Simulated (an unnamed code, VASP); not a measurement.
# PbF2 in VASP and in the unnamed code

```xyz
3
Lattice="3.2456 0.0000 0.0000 -1.6228 2.8108 0.0000 0.0000 0.0000 5.1929" Properties=species:S:1:pos:R:3 pbc="T T T"
Pb    0.0000    0.0000    0.0000
F     0.0000    1.8738    1.2982
F     1.6228    0.9369    3.8947
```

Alike in both runs: task relaxation of cell and atoms; functional PBE; k mesh 14 × 14 × 8; occupations fermi-dirac, width 0.05 eV; no spin polarisation.

|  | VASP | unnamed code |
| --- | --- | --- |
| version | VASP 6.6.1 | unnamed code |
| potentials or method | VASP PAW PBE potentials, release 64 (Pb_d, F) | PAW with the unnamed code's default frozen-core files, scalar-relativistic |
| plane-wave cutoff (eV) | 600 | 420 |
| valence electrons in the cell | 28 | 28 |

|  | VASP | unnamed code | unnamed code less VASP |
| --- | --- | --- | --- |
| relaxed volume (Å³/atom) | 20.65 | 23.24 | +2.585 |
| relaxed length of the cell vector where the two differ most in proportion (Å) | 4.704 | 5.077 | +0.3731 |

One of these differences is far larger than is usual between the two programs; its cause wasn't traced.

Neither program's run includes spin-orbit coupling. Noted on VASP's run: the volume moved by over 15 %.
